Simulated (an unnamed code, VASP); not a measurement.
Mo2Se5: VASP beside the unnamed code

```
Mo Se
1.0
     5.59164    0.00000    0.00000
    -2.79582    4.84250    0.00000
     0.00000    0.00000    9.72106
Mo Se
2 5
Cartesian
  0.0000 0.0000 4.8605
  0.0000 0.0000 0.0000
  2.7958 0.0000 4.8605
  -1.3979 2.4213 4.8605
  1.3979 2.4213 4.8605
  0.0000 0.0000 2.3324
  0.0000 0.0000 7.3887
```

Alike in both runs: functional PBE; k mesh 3 × 3 × 2; occupations gaussian, width 0.15 eV; collinear spin.

The unnamed code relaxed the structure, and its values are those at the end. VASP's run is a single point on that final structure, the one shown.

|  | VASP | unnamed code |
| --- | --- | --- |
| version | VASP 6.6.1 | unnamed code |
| potentials or method | VASP PAW PBE potentials, release 64 (Mo_sv, Se) | scalar-relativistic, plane waves, PAW |
| plane-wave cutoff (eV) | 520 | 420 |
| valence electrons in the cell | 58 | 108 |

```tsv
	VASP	unnamed code	unnamed code less VASP
gap on the k mesh at the Fermi level (eV)	none	none	-
pressure (GPa)	0.2	0.1	-0.05
rms of the force components (eV/Å)	0.002	0.003	+0.0014
net moment per atom (μB)	0.80	0.81	0.000
size of the moment on the site where the two differ most (μB)	2.68	1.97	-0.713
```

Site moments also hang on the region over which each program counts them. A gap of «none» marks a metal or a gap that the smearing closes. VASP's potentials hold 58 valence electrons a cell and the unnamed code's 108, so a difference there can come from the potentials and not from the codes.

The k mesh is coarse, so the values compare programs but aren't converged.

How long it took:

|  | VASP | unnamed code |
| --- | --- | --- |
| wall time | not given | 59 s |
| run on | 1 core | 1 thread |
| processor | Intel Xeon 6975P-C (Granite Rapids) | Intel Xeon Gold 6455B (Sapphire Rapids) |
| launch command | `mpirun -np 1 vasp_std > vasp.out` | `dft run input.yaml --threads 1 --pin off --max-ram 2560MiB --backend cpu --events-out ev --progress --plain --runs-dir out` |

Each time is that of a single run on a host shared with other jobs, which can slow it. The unnamed code's time covers its whole relaxation, of 7 steps. The unnamed code was a development build.
